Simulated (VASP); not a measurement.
Write the native input for VASP 6.6.1 that does the following.

```
Task                   : single point
Functional             : r2SCAN
Potentials or basis    : VASP PAW PBE potentials, release 64 (Fe, F, I)
Cutoff                 : 520 eV
k mesh                 : 12 × 12 × 1
Occupations            : gaussian, width 0.01 eV
Spin                   : no spin polarisation
Dipole correction      : yes
Further INCAR settings : ALGO = Normal; EDIFF = 1e-06; NBANDS = 18
```

FeIF, a slab with vacuum:

```
Fe F I
1.0
     3.50567    0.00000    0.00000
    -1.75283    3.03600    0.00000
     0.00000    0.00000   29.54743
Fe F I
1 1 1
Direct
  0.33333 0.66667 0.30659
  0.66667 0.33333 0.34790
  0.66667 0.33333 0.25930
```

One way to write it, as run:

POSCAR

```
FeIF
1.0
    3.5056680154      0.0000000000      0.0000000000
   -1.7528340077      3.0359975586      0.0000000000
    0.0000000000      0.0000000000     29.5474322416
Fe F I
1 1 1
Direct
    0.3333333333      0.6666666667      0.3065922896
    0.6666666667      0.3333333333      0.3478953564
    0.6666666667      0.3333333333      0.2592973413
```

INCAR.step1

```
PREC = Accurate
ENCUT = 520
ISMEAR = 0
SIGMA = 0.01
LREAL = F
LASPH = T
NELM = 100
LDIPOL = T
IDIPOL = 3
DIPOL = 0.5 0.5 0.305
NBANDS = 18
GGA = PE
ALGO = Normal
EDIFF = 1E-4
LWAVE = T
LCHARG = F
```

INCAR.step2

```
PREC = Accurate
ENCUT = 520
EDIFF = 1E-6
ISMEAR = 0
SIGMA = 0.01
LREAL = F
LASPH = T
NELM = 100
ALGO = Normal
ISIF = 2
LWAVE = F
LCHARG = T
LDIPOL = T
IDIPOL = 3
DIPOL = 0.5 0.5 0.305
METAGGA = R2SCAN
LMIXTAU = T
LELF = T
LVHAR = T
LVACPOTAV = T
NBANDS = 18
ISTART = 1
```

KPOINTS

```
Automatic mesh
0
Gamma
  12 12 1
```

Potentials or basis: VASP PAW PBE potentials, release 64 (Fe, F, I).

Run with:

```bash
$ cat potpaw_PBE.64/Fe/POTCAR potpaw_PBE.64/F/POTCAR potpaw_PBE.64/I/POTCAR > POTCAR
$ cp INCAR.step1 INCAR
$ mpirun -np 1 vasp_std > vasp.out
$ cp INCAR.step2 INCAR
$ mpirun -np 1 vasp_std > vasp.out
```

It gave:

```yaml
Largest_force: 0.042 eV/Å
Band_gap_on_the_k_mesh: 0.85 eV, indirect (least direct gap 0.87 eV)
```

Caveat: the PAW data sets were made with another functional, which shifts forces and pressure a little; spin-orbit coupling is left out, which moves the levels of the heavy elements.

Wall time 7.1 min on 1 thread of Intel(R) Xeon(R) 6975P-C (Granite Rapids), with other jobs on the host, peak memory 0.55 GiB.
